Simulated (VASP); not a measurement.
Input of a VASP 6.6.1 run:

POSCAR

```
Ti8HO16
1.0
    4.6435389800      4.6435389800      0.0000000000
   -4.6435389800      4.6435389800      0.0000000000
    0.0000000000      0.0000000000      5.9273749100
Ti O H
8 16 1
Direct
    0.0111330000      0.5133121800      0.0056889800
    0.4824098100      0.0021641200      0.0001408700
   -0.0297474800      0.0261017800      0.2275138200
    0.5161420200      0.5023226700      0.2560779600
    0.0127127900      0.4914547300      0.5065185000
    0.5105083600      0.0109734400      0.5115084200
   -0.0023093100     -0.0087788400      0.7389056400
    0.5137955500      0.5019719300      0.7562958600
    0.1970050200      0.4910390700      0.2413208200
    0.6909821900     -0.0052310600      0.2460932700
    0.0014927000      0.1933937400     -0.0186106000
    0.5014454300      0.6861929700     -0.0037091700
    0.0013609100      0.8071944900     -0.0097242900
    0.4978566100      0.2906515600     -0.0066659800
    0.2968983700     -0.0296603100      0.2623225600
    0.8071278500      0.4964975500      0.2386355600
    0.1975901300      0.4961555400      0.7441629300
    0.6972016100     -0.0128492200      0.7513078900
   -0.0031687300      0.1904422300      0.4920453600
    0.5011589000      0.6852048800      0.4965872400
    0.0348171900      0.8032291500      0.4760332700
    0.5043150100      0.2946404600      0.4923959600
    0.3073042800     -0.0055923400      0.7459695800
    0.8078524000      0.5018144300      0.7358035300
    0.1998862500      0.8494449800      0.3726127800
```

The input INCAR.step1:

```
SYSTEM = Ti8HO16
  PREC = Accurate
  ENCUT = 580
  ISMEAR = -1
  SIGMA = 0.01
  LREAL = .FALSE.
  LASPH = .TRUE.
  NELM = 120
  NELECT = 192.0
  NBANDS = 114
  GGA = PE
  ALGO = Normal
  EDIFF = 1E-5
  LWAVE = .TRUE.
  LCHARG = .FALSE.
  GGA_COMPAT = .FALSE.
```

File INCAR.step2:

```
SYSTEM = Ti8HO16
  PREC = Accurate
  ENCUT = 580
  EDIFF = 1E-6
  ISMEAR = -1
  SIGMA = 0.01
  LREAL = .FALSE.
  LASPH = .TRUE.
  NELM = 120
  ALGO = Normal
  ISIF = 2
  LWAVE = .FALSE.
  LCHARG = .FALSE.
  METAGGA = R2SCAN
  LMIXTAU = .TRUE.
  NELECT = 192.0
  NBANDS = 114
  ISTART = 1
  GGA_COMPAT = .FALSE.
```

The input KPOINTS:

```
Automatic mesh
0
Gamma
  1 1 1
  0.25 0.25 0.25
```

Potentials or basis: VASP PAW PBE potentials, release 64 (Ti_sv, O, H).

Run with:

```sh
$ cat potpaw_PBE.64/Ti_sv/POTCAR potpaw_PBE.64/O/POTCAR potpaw_PBE.64/H/POTCAR > POTCAR
$ cp INCAR.step1 INCAR
$ mpirun -np 1 vasp_std > vasp.out
$ cp INCAR.step2 INCAR
$ mpirun -np 1 vasp_std > vasp.out
```

Task: Estimate the largest force.

Result: 0.367 eV/Å.

Forces on the atoms (eV/Å):
```
Ti  -0.020 -0.109 -0.295
Ti   0.120  0.008  0.023
Ti   0.130 -0.059  0.054
Ti  -0.069 -0.236 -0.273
Ti  -0.051 -0.131 -0.236
Ti   0.153 -0.111 -0.161
Ti   0.102  0.095 -0.021
Ti  -0.048 -0.175 -0.266
O    0.015  0.129  0.106
O   -0.064 -0.072 -0.064
O   -0.027  0.022  0.024
O   -0.076  0.066  0.110
O   -0.072  0.005  0.143
O   -0.026  0.127  0.162
O   -0.002 -0.056  0.018
O    0.125  0.112  0.182
O    0.070  0.049  0.092
O   -0.019  0.018 -0.070
O   -0.067 -0.001  0.013
O   -0.007  0.094  0.102
O   -0.045  0.074  0.018
O   -0.068  0.073  0.166
O   -0.072 -0.087 -0.025
O    0.047  0.124  0.209
H   -0.028  0.041 -0.011
```

Caveat: the cell carries a net charge on a neutralising background, which shifts energy and pressure; the PAW data sets were made with another functional, which shifts forces and pressure a little.

Time and hardware: the r2SCAN single point behind this (25 atoms in its input) needed 16 min (wall time) on one MPI rank of Intel Xeon (Emerald Rapids). The host was shared, so the time is rough.
